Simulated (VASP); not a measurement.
A run of VASP 6.6.1:

File INCAR:

```
ALGO = Normal
EDIFF = 1E-6
ENCUT = 520
GGA = PE
GGA_COMPAT = False
ISIF = 2
ISMEAR = -1
ISPIN = 2
LASPH = True
LCHARG = True
LELF = True
LMAXMIX = 4
LORBIT = 11
LREAL = False
LVHAR = True
LWAVE = False
MAGMOM = 0 0 0 -0.01 0 -0.01 0 0 0.01 0 0.01 0.01 0.02 0 0 0.09 0.19 0.08 0.32 0.14 0.08 0.03 0.06
NBANDS = 104
NELECT = 169.0
NELM = 200
NUPDOWN = 1.0
PREC = Accurate
SIGMA = 0.01
```

The input KPOINTS:

```
k-points
0
Gamma
  1 1 1
```

POSCAR

```
Hf7O16
1.0
   -0.8929106200      5.2124939800      5.2775973300
    4.2687115500      0.0000000000      5.2725637200
    5.1616221700      5.2124939800     -0.0050336100
Hf O
7 16
Direct
    0.4485672848      0.2584944232      0.0215000079
    0.9284647376      0.7748898005      0.5028352067
    0.0272615826      0.7699089120      0.9304348042
    0.5006875139      0.2910264508      0.4617442191
    0.0654692708      0.2293967366      0.4764107213
    0.5576050094      0.7278197741      0.9718164904
    0.9907336891      0.2246167859      0.0463737808
    0.0861825998      0.8730448282      0.6105319265
    0.6653602299      0.3350548422      0.0669164667
    0.1033412502      0.4118375085      0.1337045036
    0.6202027438      0.9318392966      0.6485825204
    0.3452827047      0.6508793614      0.9308343550
    0.8600072115      0.1751413276      0.3720042791
    0.3907246844      0.1302387546      0.3514120047
    0.9001889764      0.5807167151      0.8659349715
    0.2997552341      0.0045613773      0.0752887530
    0.8288599202      0.5056800620      0.5565049490
    0.0735107914      0.1177411064      0.7935601196
    0.5517339288      0.6041972019      0.2848414638
    0.1970860052      0.4937899840      0.4533590874
    0.7058973313      0.9690978877      0.9590125869
    0.4137957515      0.3437144663      0.7336395284
    0.9481639923      0.8763346768      0.1927694462
```

Potentials or basis: VASP PAW PBE potentials, release 64 (Hf_pv, O).

Command:

```sh
$ cat potpaw_PBE.64/Hf_pv/POTCAR potpaw_PBE.64/O/POTCAR > POTCAR
$ mpirun -np 1 vasp_gam > vasp.out
```

Hardware: 1 thread of Intel Xeon 8481C, on a shared host.

Question: How long does it take, and how much memory?

Answer: Run time: 3.9 min on 1 thread of Intel Xeon 8481C (shared host), peak memory 0.49 GiB. Counts: scf iterations 21, k points 1.
